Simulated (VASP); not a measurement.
# Ti (P6_3/mmc) in VASP: further runs

Ti is run at these levels: PBE+U; tasks: single point.

Program: VASP 6.6.1. These are calculated values, not measurements. Logs are shortened: lines on timing, memory, paths and dates and some standing lists are left out, and cuts for length are marked.

### Step 1. The cell of the first run

The structure is hexagonal, space group P6_3/mmc (No. 194). The conventional cell has a = 5.017 Å, b = 5.017 Å, c = 7.958 Å, α = 90.00°, β = 90.00°, γ = 120.00°.

### Step 2. Single point, PBE+U

Input file INCAR:

```
  PREC = Accurate
  ENCUT = 500
  EDIFF = 1E-6
  ISMEAR = -1
  SIGMA = 0.05
  LREAL = False
  LASPH = True
  NELM = 200
  ALGO = Normal
  ISIF = 2
  LWAVE = False
  LCHARG = False
  LMAXMIX = 4
  LDAU = True
  LDAUTYPE = 2
  LDAUL = 2
  LDAUU = 2
  LDAUJ = 0
  LDAUPRINT = 1
  GGA = PE
  NBANDS = 19
  GGA_COMPAT = False
```

Input file KPOINTS:

```
regular mesh
0
Gamma
  6 6 4
```

Input file POSCAR:

```
Ti
1.0
    5.0165045000      0.0000000000      0.0000000000
   -2.5082522500      4.3444203352      0.0000000000
    0.0000000000      0.0000000000      7.9583868000
Ti
2
Direct
    0.3333333333      0.6666666667      0.2500000000
    0.6666666667      0.3333333333      0.7500000000
```

Potentials or basis: VASP PAW PBE potentials, release 64 (Ti_sv).

The run is started by

```bash
$ cat potpaw_PBE.64/Ti_sv/POTCAR > POTCAR
$ mpirun -np 1 vasp_std > vasp.out
```

OUTCAR:

```text
PREC = Accurate
   ENCUT = 500
   EDIFF = 1E-6
   ISMEAR = -1
   LREAL = False
   LASPH = True
   NELM = 200
   ISIF = 2
   GGA = PE

 ion  position               nearest neighbor table
   1  0.333  0.667  0.250-
   2  0.667  0.333  0.750-

  LATTYP: Found a hexagonal cell.
 ALAT       =     5.0165045000
 C/A-ratio  =     1.5864406780

  Lattice vectors:

 A1 = (   5.0165045000,   0.0000000000,   0.0000000000)
 A2 = (  -2.5082522500,   4.3444203352,   0.0000000000)
 A3 = (   0.0000000000,   0.0000000000,   7.9583868000)

Analysis of symmetry for initial positions (statically):
=====================================================================
 Subroutine PRICEL returns:
 Original cell was already a primitive cell.

 Routine SETGRP: Setting up the symmetry group for a
 hexagonal supercell.

 Subroutine GETGRP returns: Found 24 space group operations
 (whereof 12 operations were pure point group operations)
 out of a pool of 24 trial point group operations.

The static configuration has the point symmetry D_3d.
 The point group associated with its full space group is D_6h.

Analysis of symmetry for dynamics (positions and initial velocities):
=====================================================================
 Subroutine PRICEL returns:
 Original cell was already a primitive cell.

 Routine SETGRP: Setting up the symmetry group for a
 hexagonal supercell.

 Subroutine GETGRP returns: Found 24 space group operations
 (whereof 12 operations were pure point group operations)
 out of a pool of 24 trial point group operations.

The dynamic configuration has the point symmetry D_3d.
 The point group associated with its full space group is D_6h.

 Subroutine INISYM returns: Found 24 space group operations
 (whereof 12 operations are pure point group operations),
[... 165 lines left out ...]
  o =  0.1831  v =  0.0000 -1.0000 -0.0000  0.0001  0.0000  0.0000  0.0000  0.0000  0.0000  0.0000      0.0000  0.0000  0.0000  0.0000  0.0000  0.0000  0.0000  0.0000  0.0000  0.0000

atom =   2  type =  1  l = 2

 onsite density matrix

spin component  1

  0.1751 -0.0000 -0.0000 -0.0000  0.0000
 -0.0000  0.1831 -0.0000 -0.0000  0.0000
 -0.0000 -0.0000  0.1671  0.0000  0.0000
 -0.0000 -0.0000  0.0000  0.1831  0.0000
  0.0000  0.0000  0.0000  0.0000  0.1751

spin component  2

  0.1751 -0.0000 -0.0000 -0.0000  0.0000
 -0.0000  0.1831 -0.0000 -0.0000  0.0000
 -0.0000 -0.0000  0.1671  0.0000  0.0000
 -0.0000 -0.0000  0.0000  0.1831  0.0000
  0.0000  0.0000  0.0000  0.0000  0.1751

 occupancies and eigenvectors

  o =  0.1671  v =  0.0000  0.0000 -1.0000  0.0000  0.0000  0.0000  0.0000  0.0000  0.0000  0.0000      0.0000  0.0000  0.0000  0.0000  0.0000  0.0000  0.0000  0.0000  0.0000  0.0000
  o =  0.1671  v =  0.0000  0.0000  0.0000  0.0000  0.0000  0.0000  0.0000 -1.0000  0.0000  0.0000      0.0000  0.0000  0.0000  0.0000  0.0000  0.0000  0.0000  0.0000  0.0000  0.0000
  o =  0.1751  v =  0.0000  0.0000 -0.0000 -0.0000 -1.0000  0.0000  0.0000  0.0000  0.0000  0.0000      0.0000  0.0000  0.0000  0.0000  0.0000  0.0000  0.0000  0.0000  0.0000  0.0000
  o =  0.1751  v =  0.0000  0.0000  0.0000  0.0000  0.0000  1.0000  0.0000  0.0000  0.0000  0.0000      0.0000  0.0000  0.0000  0.0000  0.0000  0.0000  0.0000  0.0000  0.0000  0.0000
  o =  0.1751  v =  1.0000  0.0000  0.0000  0.0000  0.0000  0.0000  0.0000  0.0000  0.0000  0.0000      0.0000  0.0000  0.0000  0.0000  0.0000  0.0000  0.0000  0.0000  0.0000  0.0000
  o =  0.1751  v =  0.0000  0.0000  0.0000  0.0000  0.0000  0.0000  0.0000 -0.0000 -0.0000 -1.0000      0.0000  0.0000  0.0000  0.0000  0.0000  0.0000  0.0000  0.0000  0.0000  0.0000
  o =  0.1831  v =  0.0000  0.0003  0.0000  1.0000 -0.0000  0.0000  0.0000  0.0000  0.0000  0.0000      0.0000  0.0000  0.0000  0.0000  0.0000  0.0000  0.0000  0.0000  0.0000  0.0000
  o =  0.1831  v =  0.0000  0.0000  0.0000  0.0000  0.0000  0.0000  0.0003  0.0000  1.0000 -0.0000      0.0000  0.0000  0.0000  0.0000  0.0000  0.0000  0.0000  0.0000  0.0000  0.0000
  o =  0.1831  v =  0.0000  0.0000  0.0000  0.0000  0.0000  0.0000  1.0000  0.0000 -0.0003  0.0000      0.0000  0.0000  0.0000  0.0000  0.0000  0.0000  0.0000  0.0000  0.0000  0.0000
  o =  0.1831  v =  0.0000  1.0000  0.0000 -0.0003  0.0000  0.0000  0.0000  0.0000  0.0000  0.0000      0.0000  0.0000  0.0000  0.0000  0.0000  0.0000  0.0000  0.0000  0.0000  0.0000

 number of electron      23.9999994 magnetization

 Free energy of the ion-electron system (eV)
  ---------------------------------------------------
  ext. energy  EPLUGINS =         0.00000000
  ---------------------------------------------------
  free energy    TOTEN  =        -2.04437018 eV

  energy without entropy =       -1.79201989  energy(sigma->0) =       -1.91819503

 E-fermi :  -0.6735     XC(G=0):  -5.7599

 val. band max:       -0.6939145902   @ k =   0.3333   0.0000   0.2500
 cond. band min:      -0.6729346474   @ k =   0.3333   0.3333   0.5000
 fundamental gap:      0.0209799429
 Fermi energy:        -0.6734943798

 k-point     1 :       0.0000    0.0000    0.0000
  band No.  band energies     occupation
      1     -59.4405      2.00000
      2     -59.4405      2.00000
      3     -35.6761      2.00000
      4     -35.6761      2.00000
      5     -35.6759      2.00000
      6     -35.6759      2.00000
[... 439 lines left out ...]
      6     -35.6763      2.00000
[... 11 lines left out ...]
     18      -0.3660      0.00426
     19      -0.0860      0.00002

------------------------ aborting loop because EDIFF is reached ----------------------------------------

  FORCE on cell =-STRESS in cart. coord.  units (eV):
  Direction    XX          YY          ZZ          XY          YZ          ZX
  --------------------------------------------------------------------------------------
  -------------------------------------------------------------------------------------
  Total       -5.1676783     -5.1676783     -5.5672512      0.0000000      0.0000000      0.0000000
  in kB      -47.7362131    -47.7362131    -51.4272510      0.0000000      0.0000000      0.0000000
  external PRESSURE =     -48.9665591 kB  Pullay stress =       0.0000000 kB

 VOLUME and BASIS-vectors are now :
 -----------------------------------------------------------------------------
  energy-cutoff  :      500.00
  volume of cell :      173.44
      direct lattice vectors                 reciprocal lattice vectors
     5.016504500  0.000000000  0.000000000     0.199341992  0.115090153  0.000000000
    -2.508252250  4.344420335  0.000000000     0.000000000  0.230180306  0.000000000
     0.000000000  0.000000000  7.958386800     0.000000000  0.000000000  0.125653606

 POSITION                                       TOTAL-FORCE (eV/Angst)
 -----------------------------------------------------------------------------------
     -0.00000      2.89628      1.98960        -0.000000      0.000000      0.000000
      2.50825      1.44814      5.96879         0.000000     -0.000000      0.000000
 -----------------------------------------------------------------------------------
    total drift:                               -0.000000      0.000000     -0.000000

  FREE ENERGIE OF THE ION-ELECTRON SYSTEM (eV)
  ---------------------------------------------------
  free  energy   TOTEN  =        -2.0443701776 eV

  energy  without entropy=       -1.7920198920  energy(sigma->0) =       -1.91819503
```

OSZICAR:

```text
N       E                     dE             d eps       ncg     rms          rms(c)
DAV:   1     0.197382403475E+03    0.19738E+03   -0.12223E+04   982   0.106E+03
DAV:   2     0.221171882049E+02   -0.17527E+03   -0.17317E+03   845   0.325E+02
DAV:   3    -0.236272599802E+01   -0.24480E+02   -0.23934E+02  1527   0.939E+01
DAV:   4    -0.595655642061E+01   -0.35938E+01   -0.35234E+01  1190   0.309E+01
[... 20 lines left out ...]
DAV:  25    -0.204436581161E+01   -0.13267E-05   -0.13368E-05   600   0.651E-04    0.168E-04
DAV:  26    -0.204436711801E+01   -0.13064E-05   -0.12893E-05   573   0.537E-04    0.812E-05
DAV:  27    -0.204436821842E+01   -0.11004E-05   -0.10977E-05   567   0.440E-04    0.665E-05
DAV:  28    -0.204436926145E+01   -0.10430E-05   -0.10338E-05   561   0.335E-04    0.296E-05
DAV:  29    -0.204437017760E+01   -0.91615E-06   -0.91041E-06   552   0.300E-04
   1 F= -.20443702E+01 E0= -.19181950E+01  d E =-.252350E+00
```

Run time: 3.2 min. Hardware: 1 thread of Intel Xeon 8481C, shared host; peak memory 0.3 GiB.

What came out:

| Item | Value |
| --- | --- |
| Free energy | -2.0444 eV |
| Pressure | -4.9 GPa |
| Band gap on the k mesh | zero (bands 12 and 13 overlap by 0.08 eV) |

Stress tensor (GPa, compression positive):
```
-4.77  0.00  0.00
 0.00 -4.77  0.00
 0.00  0.00 -5.14
```

Eigenvalues of the final occupation matrices:
| site | spin | trace | eigenvalues |
| --- | --- | --- | --- |
| site 1 d | 1 | 0.88 | 0.17 0.18 0.18 0.18 0.18 |
| site 1 d | 2 | 0.88 | 0.17 0.18 0.18 0.18 0.18 |
| site 2 d | 1 | 0.88 | 0.17 0.18 0.18 0.18 0.18 |
| site 2 d | 2 | 0.88 | 0.17 0.18 0.18 0.18 0.18 |

Caveat: the cell stands under tension; U without spin polarisation on a metal has little footing; the U is typed as a test and isn't derived for this compound.

### Step 3. Single point, PBE+U

Input file INCAR:

```
SYSTEM = Ti
  PREC = Accurate
  ENCUT = 500
  EDIFF = 1E-6
  ISMEAR = -1
  SIGMA = 0.05
  LREAL = .FALSE.
  LASPH = .TRUE.
  NELM = 200
  ALGO = Normal
  ISIF = 2
  LWAVE = .FALSE.
  LCHARG = .FALSE.
  LMAXMIX = 4
  LDAU = .TRUE.
  LDAUTYPE = 2
  LDAUL = 2
  LDAUU = 2
  LDAUJ = 0
  LDAUPRINT = 1
  GGA = PE
  NBANDS = 19
  GGA_COMPAT = .FALSE.
```

Input file KPOINTS:

```
Automatic mesh
0
G
  6 6 4
  0 0 0
```

POSCAR is that of step 2.

Potentials or basis: VASP PAW PBE potentials, release 64 (Ti_sv).

The run is started by

```bash
$ cat potpaw_PBE.64/Ti_sv/POTCAR > POTCAR
$ mpirun -np 1 vasp_std > vasp.out
```

It took 3 min on 1 thread of Intel Xeon 8481C, shared host; peak memory 0.3 GiB.

The run converged. Its results:

```
Free energy            : -2.0444 eV
Pressure               : -4.9 GPa
Band gap on the k mesh : zero (bands 12 and 13 overlap by 0.08 eV)
```

Stress tensor (GPa, compression positive):
```
-4.77  0.00  0.00
 0.00 -4.77  0.00
 0.00  0.00 -5.14
```

Levels at points of the mesh, in eV from the Fermi level:
| k point | band 9 | band 10 | band 11 | band 12 | band 13 | band 14 | band 15 | band 16 |
| --- | --- | --- | --- | --- | --- | --- | --- | --- |
| (0.00, 0.00, 0.00) | -2.48 | -0.82 | 0.08 | 0.08 | 0.11 | 0.12 | 0.12 | 0.14 |
| (0.50, 0.00, 0.00) | -0.96 | -0.37 | -0.15 | -0.11 | 0.04 | 0.07 | 0.14 | 0.31 |
| (0.00, 0.00, 0.50) | -1.89 | -1.89 | 0.05 | 0.05 | 0.07 | 0.07 | 0.07 | 0.07 |
| (0.50, 0.00, 0.50) | -0.66 | -0.66 | -0.06 | -0.06 | 0.16 | 0.16 | 0.26 | 0.26 |

Eigenvalues of the final occupation matrices:
```
    site  spin  trace               eigenvalues
site 1 d     1   0.88  0.17 0.18 0.18 0.18 0.18
site 1 d     2   0.88  0.17 0.18 0.18 0.18 0.18
site 2 d     1   0.88  0.17 0.18 0.18 0.18 0.18
site 2 d     2   0.88  0.17 0.18 0.18 0.18 0.18
```

Caveat: the cell stands under tension; U without spin polarisation on a metal has little footing; the U is typed as a test and isn't derived for this compound.

The gap in the log of VASP goes by the Fermi energy; the results here count the filled bands.